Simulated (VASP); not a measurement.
# TiSe2 in VASP: single point with PBE

Aim: the single point of TiSe2 with PBE.

All numbers are computed with VASP 6.6.1; they aren't measurements. Logs are shortened: lines on timing, memory, paths and dates and some standing lists are left out, and cuts for length are marked.

**1. The cell of the first run**

The cell holds a slab with vacuum, 3 atoms: a = 3.536 Å, b = 3.536 Å, c = 18.064 Å, α = 90.00°, β = 90.00°, γ = 120.00°.

**2. Single point, PBE**

INCAR reads:

```
SYSTEM = TiSe2
ALGO = Normal
EDIFF = 1E-6
ENCUT = 400
GGA = PE
GGA_COMPAT = .FALSE.
ISIF = 2
ISMEAR = 0
LASPH = .TRUE.
LCHARG = .FALSE.
LREAL = .FALSE.
LWAVE = .FALSE.
NBANDS = 19
NELM = 120
NELMDL = -8
PREC = Accurate
SIGMA = 0.02
```

KPOINTS reads:

```
k-points
0
G
  11 11 1
  0 0 0
```

POSCAR reads:

```
TiSe2
1.0
    3.5360000000      0.0000000000      0.0000000000
   -1.7680000000      3.0622658278      0.0000000000
    0.0000000000      0.0000000000     18.0644416000
Se Ti
2 1
Direct
    0.6790890000      0.3372840000      0.4145830000
    0.3342420000      0.6720990000      0.5848940000
   -0.0028520000     -0.0216690000      0.5014290000
```

Potentials or basis: VASP PAW PBE potentials, release 64 (Se, Ti_sv).

Command:

```
$ cat potpaw_PBE.64/Se/POTCAR potpaw_PBE.64/Ti_sv/POTCAR > POTCAR
$ mpirun -np 1 vasp_std > vasp.out
```

OUTCAR:

```text
SYSTEM = TiSe2
   EDIFF = 1E-6
   ENCUT = 400
   GGA = PE
   ISIF = 2
   ISMEAR = 0
   LASPH = .TRUE.
   LREAL = .FALSE.
   NELM = 120
   NELMDL = -8
   PREC = Accurate

 ion  position               nearest neighbor table
   1  0.679  0.337  0.415-   3 2.51   3 2.60   3 2.61
   2  0.334  0.672  0.585-   3 2.48   3 2.53   3 2.61
   3  0.997  0.978  0.501-   2 2.48   1 2.51   2 2.53   1 2.60   2 2.61   1 2.61

  LATTYP: Found a hexagonal cell.
 ALAT       =     3.5360000000
 C/A-ratio  =     5.1087221719

  Lattice vectors:

 A1 = (   3.5360000000,   0.0000000000,   0.0000000000)
 A2 = (  -1.7680000000,   3.0622658278,   0.0000000000)
 A3 = (   0.0000000000,   0.0000000000,  18.0644416000)

Analysis of symmetry for initial positions (statically):
=====================================================================
 Subroutine PRICEL returns:
 Original cell was already a primitive cell.

 Routine SETGRP: Setting up the symmetry group for a
 hexagonal supercell.

 Subroutine GETGRP returns: Found  1 space group operations
 (whereof  1 operations were pure point group operations)
 out of a pool of 24 trial point group operations.

The static configuration has the point symmetry C_1 .

Analysis of symmetry for dynamics (positions and initial velocities):
=====================================================================
 Subroutine PRICEL returns:
 Original cell was already a primitive cell.

 Routine SETGRP: Setting up the symmetry group for a
 hexagonal supercell.

 Subroutine GETGRP returns: Found  1 space group operations
 (whereof  1 operations were pure point group operations)
 out of a pool of 24 trial point group operations.

The dynamic configuration has the point symmetry C_1 .

 Subroutine INISYM returns: Found  1 space group operations
 (whereof  1 operations are pure point group operations),
 and found     1 'primitive' translations

----------------------------------------------------------------------------------------

                                     Primitive cell

  volume of cell :     195.6049

  direct lattice vectors                    reciprocal lattice vectors
     3.536000000  0.000000000  0.000000000     0.282805430  0.163277791  0.000000000
    -1.768000000  3.062265828  0.000000000     0.000000000  0.326555582  0.000000000
     0.000000000  0.000000000 18.064441600     0.000000000  0.000000000  0.055357371

[... 83 lines left out ...]
   ENCUT  =  400.0 eV  29.40 Ry    5.42 a.u.   5.77  5.77 29.46*2*pi/ulx,y,z
   NELM   =    120;   NELMIN=  2; NELMDL= -8     # of ELM steps
   EDIFF  = 0.1E-05   stopping-criterion for ELM
   LREAL  =      F    real-space projection
   EDIFFG = 0.1E-04   stopping-criterion for IOM
   NSW    =      0    number of steps for IOM
   IBRION =     -1    ionic relax: 0-MD 1-quasi-New 2-CG
   NFREE  =      0    steps in history (QN), initial steepest desc. (CG)
   ISIF   =      2    stress and relaxation
   ISYM   =      2    0-nonsym 1-usesym 2-fastsym
   POTIM  = 0.5000    time-step for ionic-motion
   TEBEG  =    0.0;   TEEND  =   0.0 temperature during run
   PSTRESS=    0.0 pullay stress
   NELECT =      24.0000    total number of electrons
   NUPDOWN=      -1.0000    fix difference up-down
   EMIN   =  10.00;   EMAX   =-10.00  energy-range for DOS
   EFERMI =   0.00;   METHOD = LEGACY
   ISMEAR =     0;   SIGMA  =   0.02  broadening in eV -4-tet -1-fermi 0-gaus
   EFERMI_NEDOS =   21; number of points for ismear=-14 and -15
   IALGO  =     38    algorithm
   IMIX   =      4    mixing-type and parameters
     AMIX     =   0.40;   BMIX     =  1.00
     AMIX_MAG =   1.60;   BMIX_MAG =  1.00
  volume/ion in A,a.u.               =      65.20       440.00
  Fermi-wavevector in a.u.,A,eV,Ry     =   0.813490  1.537272  9.003864  0.661765
  Thomas-Fermi vector in A             =   1.923224
   LORBIT       =      0    0 simple, 1 ext, 2 COOP (PROOUT), +10 PAW based schemes
   GGA     = PE    functional components
   LHFCALC =     F    Hartree Fock is set to
   AEXX    =    0.0000 exact exchange contribution
   IVDW    =     0    specifies the selected vdW correction
   LEPSILON=     F    determine dielectric tensor
   LRPA    =     F    only Hartree local field effects (RPA)
 non-spin polarized calculation
 Gauss-broadening in eV      SIGMA  =   0.02
  energy-cutoff  :      400.00
  volume of cell :      195.60
 maximum number of plane-waves:      3584
   NGX = 11   NGY = 11   NGZ = 59

 number of electron      24.0000008 magnetization

 Free energy of the ion-electron system (eV)
  ---------------------------------------------------
  ext. energy  EPLUGINS =         0.00000000
  ---------------------------------------------------
  free energy    TOTEN  =       -18.17381660 eV

  energy without entropy =      -18.17347494  energy(sigma->0) =      -18.17364577

 E-fermi :  -1.9568     XC(G=0):  -3.9157

 val. band max:       -1.9629740110   @ k =  -0.4545   0.4545   0.0000
 cond. band min:      -1.9504986338   @ k =   0.0000   0.4545   0.0000
 fundamental gap:      0.0124753772
 Fermi energy:        -1.9567790342

 k-point     1 :       0.0000    0.0000    0.0000
  band No.  band energies     occupation
      1     -59.6190      2.00000
      2     -35.8536      2.00000
      3     -35.8377      2.00000
      4     -35.8322      2.00000
      5     -15.6195      2.00000
      6     -14.6724      2.00000
[... 505 lines left out ...]
      6     -14.4246      2.00000
[... 11 lines left out ...]
     18       3.6691      0.00000
     19       3.9597      0.00000

 [... further k-points ...]

------------------------ aborting loop because EDIFF is reached ----------------------------------------

  FORCE on cell =-STRESS in cart. coord.  units (eV):
  Direction    XX          YY          ZZ          XY          YZ          ZX
  --------------------------------------------------------------------------------------
  -------------------------------------------------------------------------------------
  Total        0.4231110      0.2341047      0.4476269     -0.1112916     -0.0826619      0.3778005
  in kB        3.4656541      1.9175253      3.6664606     -0.9115770     -0.6770741      3.0945213
  external PRESSURE =       3.0165467 kB  Pullay stress =       0.0000000 kB

 VOLUME and BASIS-vectors are now :
 -----------------------------------------------------------------------------
  energy-cutoff  :      400.00
  volume of cell :      195.60
      direct lattice vectors                 reciprocal lattice vectors
     3.536000000  0.000000000  0.000000000     0.282805430  0.163277791  0.000000000
    -1.768000000  3.062265828  0.000000000     0.000000000  0.326555582  0.000000000
     0.000000000  0.000000000 18.064441600     0.000000000  0.000000000  0.055357371

 POSITION                                       TOTAL-FORCE (eV/Angst)
 -----------------------------------------------------------------------------------
      1.80494      1.03285      7.48921        -0.089853     -0.084014      0.013667
     -0.00639      2.05815     10.56578         0.157604     -0.142252      0.372493
      1.79623      2.99591      9.05803        -0.067751      0.226266     -0.386161
 -----------------------------------------------------------------------------------
    total drift:                                0.000357     -0.000120      0.000367

  FREE ENERGIE OF THE ION-ELECTRON SYSTEM (eV)
  ---------------------------------------------------
  free  energy   TOTEN  =       -18.1738165953 eV

  energy  without entropy=      -18.1734749402  energy(sigma->0) =      -18.17364577
```

Run time: 3.1 min. Hardware: 1 thread of AMD EPYC 7R13 (Zen 3), shared host; peak memory 0.31 GiB.

Results:

| Quantity | Value |
| --- | --- |
| Free energy | -18.1738 eV |
| Largest force | 0.453 eV/Å |
| Band gap on the k mesh | zero (bands 12 and 13 overlap by 0.20 eV) |

Forces on the atoms (eV/Å):
```
Se  -0.090 -0.084  0.014
Se   0.158 -0.142  0.372
Ti  -0.068  0.226 -0.386
```

Caveat: there is no dipole correction, which matters where the two faces differ.
